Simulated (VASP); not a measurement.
A run of VASP 6.6.1 is set up as follows.

INCAR

```
PREC = Accurate
ENCUT = 500
EDIFF = 1E-6
ISMEAR = -1
SIGMA = 0.05
LREAL = F
LASPH = T
NELM = 120
ALGO = Normal
ISIF = 2
LWAVE = F
LCHARG = F
GGA = PE
NBANDS = 19
GGA_COMPAT = F
```

File KPOINTS:

```
Automatic mesh
0
Gamma
  7 7 4
```

The input POSCAR:

```
Zr
1.0
    3.2389700114      0.0000000000      0.0000000000
   -1.6194850057      2.8050303120      0.0000000000
    0.0000000000      0.0000000000      5.1549030477
Zr
2
Direct
    0.3333333333      0.6666666667      0.2500000000
    0.6666666667      0.3333333333      0.7500000000
```

Potentials or basis: VASP PAW PBE potentials, release 64 (Zr_sv).

Command:

```sh
$ cat potpaw_PBE.64/Zr_sv/POTCAR > POTCAR
$ mpirun -np 1 vasp_std > vasp.out
```

**Question.** What does it give for the pressure?

**Answer.** 0.0 GPa.

**Question.** Estimate the band gap on the k mesh.

**Answer.** Zero (bands 12 and 13 overlap by 0.93 eV).

Time and hardware: the PBE single point behind this (2 atoms in its input) took 8.5 s of wall time on one MPI rank of Intel Xeon (Emerald Rapids). The host was shared with other jobs.
